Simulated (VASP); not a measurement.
# Ge (P6_3/mmc) in VASP: single point with PBE

Aim: the single point of Ge with PBE.

Program: VASP 6.6.1. These are calculated values, not measurements. Logs are shortened: lines on timing, memory, paths and dates and some standing lists are left out, and cuts for length are marked.

## 1. The cell of the first run

Symmetry: P6_3/mmc, No. 194, hexagonal system. Conventional cell: a = 2.965 Å, b = 2.965 Å, c = 5.095 Å, α = 90.00°, β = 90.00°, γ = 120.00°. Within 3.9 Å of Ge (site symmetry -6m2) lie 12 Ge at 2.96 to 3.07 Å.

## 2. Single point, PBE

Contents of INCAR:

```
SYSTEM = Ge
  ALGO = Normal
  EDIFF = 1E-7
  ENCUT = 520
  GGA = PE
  ISIF = 2
  ISMEAR = 0
  LASPH = .True.
  LCHARG = .False.
  LREAL = .False.
  LWAVE = .False.
  NBANDS = 21
  NELM = 60
  PREC = Accurate
  SIGMA = 0.1
```

Contents of KPOINTS:

```
k-points
0
Gamma
  18 18 10
  0 0 0
```

Contents of POSCAR:

```
Ge
1.0
    2.9647563126      0.0000000000      0.0000000000
   -1.4823781563      2.5675542827      0.0000000000
    0.0000000000      0.0000000000      5.0954415797
Ge
2
Direct
    0.3333333333      0.6666666667      0.2500000000
    0.6666666667      0.3333333333      0.7500000000
```

Potentials or basis: VASP PAW PBE potentials, release 64 (Ge_d).

Started as:

```bash
> cat potpaw_PBE.64/Ge_d/POTCAR > POTCAR
> mpirun -np 1 vasp_std > vasp.out
```

OUTCAR:

```text
SYSTEM = Ge
   EDIFF = 1E-7
   ENCUT = 520
   GGA = PE
   ISIF = 2
   ISMEAR = 0
   LASPH = .True.
   LREAL = .False.
   NELM = 60
   PREC = Accurate

 ion  position               nearest neighbor table
   1  0.333  0.667  0.250-
   2  0.667  0.333  0.750-

  LATTYP: Found a hexagonal cell.
 ALAT       =     2.9647563126
 C/A-ratio  =     1.7186712979

  Lattice vectors:

 A1 = (   2.9647563126,   0.0000000000,   0.0000000000)
 A2 = (  -1.4823781563,   2.5675542827,   0.0000000000)
 A3 = (   0.0000000000,   0.0000000000,   5.0954415797)

Analysis of symmetry for initial positions (statically):
=====================================================================
 Subroutine PRICEL returns:
 Original cell was already a primitive cell.

 Routine SETGRP: Setting up the symmetry group for a
 hexagonal supercell.

 Subroutine GETGRP returns: Found 24 space group operations
 (whereof 12 operations were pure point group operations)
 out of a pool of 24 trial point group operations.

The static configuration has the point symmetry D_3d.
 The point group associated with its full space group is D_6h.

Analysis of symmetry for dynamics (positions and initial velocities):
=====================================================================
 Subroutine PRICEL returns:
 Original cell was already a primitive cell.

 Routine SETGRP: Setting up the symmetry group for a
 hexagonal supercell.

 Subroutine GETGRP returns: Found 24 space group operations
 (whereof 12 operations were pure point group operations)
 out of a pool of 24 trial point group operations.

The dynamic configuration has the point symmetry D_3d.
 The point group associated with its full space group is D_6h.

 Subroutine INISYM returns: Found 24 space group operations
 (whereof 12 operations are pure point group operations),
 and found     1 'primitive' translations

----------------------------------------------------------------------------------------

                                     Primitive cell

  volume of cell :      38.7874

  direct lattice vectors                    reciprocal lattice vectors
     2.964756313  0.000000000  0.000000000     0.337295850  0.194737850  0.000000000
    -1.482378156  2.567554283  0.000000000     0.000000000  0.389475699  0.000000000
     0.000000000  0.000000000  5.095441580     0.000000000  0.000000000  0.196253845

  length of vectors
     2.964756313  2.964756313  5.095441580     0.389475699  0.389475699  0.196253845

  position of ions in fractional coordinates (direct lattice)
     0.333333333  0.666666667  0.250000000
     0.666666667  0.333333333  0.750000000

  ion indices of the primitive-cell ions
   primitive index   ion index
                 1           1
                 2           2

----------------------------------------------------------------------------------------

 KPOINTS: k-points

Automatic generation of k-mesh.
 Grid dimensions read from file:
 generate k-points for:   18   18   10

 Generating k-lattice:

  Cartesian coordinates                     Fractional coordinates (reciprocal lattice)
     0.018738658  0.010818769  0.000000000     0.055555556  0.000000000  0.000000000
     0.000000000  0.021637539  0.000000000     0.000000000  0.055555556  0.000000000
     0.000000000  0.000000000  0.019625384     0.000000000  0.000000000  0.100000000

  Length of vectors
     0.021637539  0.021637539  0.019625384

  Shift w.r.t. Gamma in fractional coordinates (k-lattice)
     0.000000000  0.000000000  0.000000000

 Subroutine IBZKPT returns following result:
 ===========================================

 Found    222 irreducible k-points:

 Following reciprocal coordinates:
            Coordinates               Weight
  0.000000  0.000000  0.000000      1.000000
  0.055556  0.000000  0.000000      6.000000
  0.111111  0.000000  0.000000      6.000000
  0.166667  0.000000  0.000000      6.000000
  0.222222  0.000000  0.000000      6.000000
  0.277778  0.000000  0.000000      6.000000
[... 16 lines left out ...]
  0.333333  0.111111  0.000000     12.000000
  0.388889  0.111111  0.000000     12.000000
 [... further k-points ...]
   k-points           NKPTS =    222   k-points in BZ     NKDIM =    222   number of bands    NBANDS=     21
   number of dos      NEDOS =    301   number of ions     NIONS =      2
   total plane-waves  NPLWV =  23040
   dimension x,y,z NGX =    24 NGY =   24 NGZ =   40
   dimension x,y,z NGXF=    48 NGYF=   48 NGZF=   80
   ions per type =               2
   NGX,Y,Z   is equivalent  to a cutoff of  13.46, 13.46, 13.05 a.u.
   NGXF,Y,Z  is equivalent  to a cutoff of  26.92, 26.92, 26.10 a.u.
 SYSTEM =  Ge
   PREC   = accura    normal or accurate (medium, high low for compatibility)
   ISTART =      0    job   : 0-new  1-cont  2-samecut
   ICHARG =      2    charge: 1-file 2-atom 10-const
   ISPIN  =      1    spin polarized calculation?
   LNONCOLLINEAR =      F non collinear calculations
   LSORBIT =      F    spin-orbit coupling
   LASPH  =      T    aspherical Exc in radial PAW
   ENCUT  =  520.0 eV  38.22 Ry    6.18 a.u.   5.51  5.51  9.47*2*pi/ulx,y,z
   NELM   =     60;   NELMIN=  2; NELMDL= -5     # of ELM steps
   EDIFF  = 0.1E-06   stopping-criterion for ELM
   LREAL  =      F    real-space projection
   EDIFFG = 0.1E-05   stopping-criterion for IOM
   NSW    =      0    number of steps for IOM
   IBRION =     -1    ionic relax: 0-MD 1-quasi-New 2-CG
   NFREE  =      0    steps in history (QN), initial steepest desc. (CG)
   ISIF   =      2    stress and relaxation
   ISYM   =      2    0-nonsym 1-usesym 2-fastsym
   POTIM  = 0.5000    time-step for ionic-motion
   TEBEG  =    0.0;   TEEND  =   0.0 temperature during run
   PSTRESS=    0.0 pullay stress
   NELECT =      28.0000    total number of electrons
   NUPDOWN=      -1.0000    fix difference up-down
   EMIN   =  10.00;   EMAX   =-10.00  energy-range for DOS
   EFERMI =   0.00;   METHOD = LEGACY
   ISMEAR =     0;   SIGMA  =   0.10  broadening in eV -4-tet -1-fermi 0-gaus
   EFERMI_NEDOS =   21; number of points for ismear=-14 and -15
   IALGO  =     38    algorithm
   IMIX   =      4    mixing-type and parameters
     AMIX     =   0.40;   BMIX     =  1.00
     AMIX_MAG =   1.60;   BMIX_MAG =  1.00
  volume/ion in A,a.u.               =      19.39       130.88
  Fermi-wavevector in a.u.,A,eV,Ry     =   1.468579  2.775212 29.344021  2.156725
  Thomas-Fermi vector in A             =   2.584060
   LORBIT       =      0    0 simple, 1 ext, 2 COOP (PROOUT), +10 PAW based schemes
   GGA     = PE    functional components
   LHFCALC =     F    Hartree Fock is set to
   AEXX    =    0.0000 exact exchange contribution
   IVDW    =     0    specifies the selected vdW correction
   LEPSILON=     F    determine dielectric tensor
   LRPA    =     F    only Hartree local field effects (RPA)
 non-spin polarized calculation
 Gauss-broadening in eV      SIGMA  =   0.10
  energy-cutoff  :      520.00
  volume of cell :       38.79
 maximum number of plane-waves:      1075
 NGX is ok and might be reduce to    24
   NGX = 11   NGY = 11   NGZ = 19

 number of electron      28.0000003 magnetization

 Free energy of the ion-electron system (eV)
  ---------------------------------------------------
  ext. energy  EPLUGINS =         0.00000000
  ---------------------------------------------------
  free energy    TOTEN  =        -8.37798122 eV

  energy without entropy =       -8.37352576  energy(sigma->0) =       -8.37575349

 E-fermi :   6.5125     XC(G=0): -11.1605

 val. band max:        6.5099646155   @ k =   0.2778   0.0000   0.3000
 cond. band min:       6.5350914993   @ k =   0.3333   0.3333   0.1000
 fundamental gap:      0.0251268837
 Fermi energy:         6.5124766060

 k-point     1 :       0.0000    0.0000    0.0000
  band No.  band energies     occupation
      1     -18.2417      2.00000
      2     -18.2354      2.00000
      3     -18.2294      2.00000
      4     -18.2294      2.00000
      5     -18.2241      2.00000
      6     -18.2241      2.00000
[... 13 lines left out ...]
     20      18.9169      0.00000
     21      20.7275      0.00000

 k-point     2 :       0.0556    0.0000    0.0000
  band No.  band energies     occupation
      1     -18.2412      2.00000
      2     -18.2350      2.00000
      3     -18.2286      2.00000
      4     -18.2266      2.00000
      5     -18.2233      2.00000
      6     -18.2213      2.00000
[... 13 lines left out ...]
     20      19.1495      0.00000
     21      19.8863      0.00000

 k-point     3 :       0.1111    0.0000    0.0000
  band No.  band energies     occupation
      1     -18.2429      2.00000
      2     -18.2324      2.00000
      3     -18.2273      2.00000
      4     -18.2185      2.00000
      5     -18.2182      2.00000
      6     -18.2135      2.00000
[... 13 lines left out ...]
     20      19.5811      0.00000
     21      20.4105      0.00000

 k-point     4 :       0.1667    0.0000    0.0000
  band No.  band energies     occupation
      1     -18.2489      2.00000
      2     -18.2289      2.00000
      3     -18.2252      2.00000
      4     -18.2070      2.00000
      5     -18.2061      2.00000
      6     -18.2027      2.00000
[... 13 lines left out ...]
     20      18.9120      0.00000
     21      19.9420      0.00000

 k-point     5 :       0.2222    0.0000    0.0000
  band No.  band energies     occupation
      1     -18.2565      2.00000
      2     -18.2320      2.00000
      3     -18.2154      2.00000
      4     -18.2108      2.00000
      5     -18.2022      2.00000
      6     -18.1929      2.00000
[... 13 lines left out ...]
     20      17.9377      0.00000
     21      19.9036      0.00000

 k-point     6 :       0.2778    0.0000    0.0000
  band No.  band energies     occupation
      1     -18.2645      2.00000
      2     -18.2358      2.00000
      3     -18.2200      2.00000
      4     -18.2064      2.00000
      5     -18.2047      2.00000
      6     -18.1787      2.00000
[... 13 lines left out ...]
     20      17.5117      0.00000
     21      19.4788      0.00000

 k-point     7 :       0.3333    0.0000    0.0000
  band No.  band energies     occupation
      1     -18.2719      2.00000
      2     -18.2396      2.00000
      3     -18.2290      2.00000
      4     -18.2102      2.00000
      5     -18.1946      2.00000
      6     -18.1858      2.00000
[... 13 lines left out ...]
     20      17.3815      0.00000
     21      19.1118      0.00000
[... 291 lines left out ...]
      1     -18.2466      2.00000
      2     -18.2331      2.00000
      3     -18.2165      2.00000
      4     -18.2113      2.00000
      5     -18.2073      2.00000
      6     -18.2059      2.00000
[... 13 lines left out ...]
     20      17.6035      0.00000
     21      19.0369      0.00000

 k-point    21 :       0.2222    0.1111    0.0000
  band No.  band energies     occupation
      1     -18.2537      2.00000
      2     -18.2302      2.00000
      3     -18.2207      2.00000
      4     -18.2111      2.00000
      5     -18.2107      2.00000
      6     -18.1918      2.00000
[... 13 lines left out ...]
     20      17.0298      0.00000
     21      19.1859      0.00000

 k-point    22 :       0.2778    0.1111    0.0000
  band No.  band energies     occupation
      1     -18.2604      2.00000
      2     -18.2310      2.00000
      3     -18.2299      2.00000
      4     -18.2131      2.00000
      5     -18.2012      2.00000
      6     -18.1848      2.00000
[... 13 lines left out ...]
     20      16.5680      0.00000
     21      19.5922      0.00000

 k-point    23 :       0.3333    0.1111    0.0000
  band No.  band energies     occupation
      1     -18.2658      2.00000
      2     -18.2375      2.00000
      3     -18.2327      2.00000
      4     -18.2146      2.00000
      5     -18.1910      2.00000
      6     -18.1906      2.00000
[... 13 lines left out ...]
     20      16.2356      0.00000
     21      20.1512      0.00000

 k-point    24 :       0.3889    0.1111    0.0000
  band No.  band energies     occupation
      1     -18.2692      2.00000
      2     -18.2425      2.00000
      3     -18.2341      2.00000
      4     -18.2151      2.00000
      5     -18.1947      2.00000
      6     -18.1834      2.00000
[... 13 lines left out ...]
     20      16.0357      0.00000
     21      20.6993      0.00000

 [... further k-points ...]
[... 5 lines left out ...]
  --------------------------------------------------------------------------------------
  -------------------------------------------------------------------------------------
  Total        0.0057182      0.0057182      0.0052806      0.0000000      0.0000000      0.0000000
  in kB        0.2361999      0.2361999      0.2181238      0.0000000      0.0000000      0.0000000
  external PRESSURE =       0.2301746 kB  Pullay stress =       0.0000000 kB

 VOLUME and BASIS-vectors are now :
 -----------------------------------------------------------------------------
  energy-cutoff  :      520.00
  volume of cell :       38.79
      direct lattice vectors                 reciprocal lattice vectors
     2.964756313  0.000000000  0.000000000     0.337295850  0.194737850  0.000000000
    -1.482378156  2.567554283  0.000000000     0.000000000  0.389475699  0.000000000
     0.000000000  0.000000000  5.095441580     0.000000000  0.000000000  0.196253845

 POSITION                                       TOTAL-FORCE (eV/Angst)
 -----------------------------------------------------------------------------------
     -0.00000      1.71170      1.27386        -0.000000      0.000000      0.000000
      1.48238      0.85585      3.82158         0.000000     -0.000000      0.000000
 -----------------------------------------------------------------------------------
    total drift:                               -0.000000      0.000000      0.000000

  FREE ENERGIE OF THE ION-ELECTRON SYSTEM (eV)
  ---------------------------------------------------
  free  energy   TOTEN  =        -8.3779812249 eV

  energy  without entropy=       -8.3735257650  energy(sigma->0) =       -8.37575349
```

Wall time 54 s (1 thread of Intel Xeon 6975P-C (Granite Rapids), shared host); peak memory 0.26 GiB.

Results:

```yaml
Free_energy: -8.3780 eV
Pressure: 0.0 GPa
Band_gap_on_the_k_mesh: zero (band 14 reaches 13.81 eV, above the bottom of band 15 at 3.74 eV)
```

Levels at points of the mesh, in eV from the Fermi level:
```tsv
k point	band 10	band 11	band 12	band 13	band 14	band 15	band 16	band 17	band 18	band 19
(0.00, 0.00, 0.00)	-24.66	-12.96	-8.44	-5.52	7.30	7.30	7.82	8.94	8.94	12.18
(0.50, 0.00, 0.00)	-24.64	-7.98	-6.76	-3.02	-2.05	-0.80	1.35	3.10	6.70	7.02
(0.00, 0.00, 0.50)	-24.68	-11.56	-11.56	0.39	0.39	8.16	8.16	8.16	8.16	13.22
(0.50, 0.00, 0.50)	-24.65	-6.84	-6.84	-4.72	-4.72	4.07	4.07	4.43	4.43	8.56
```
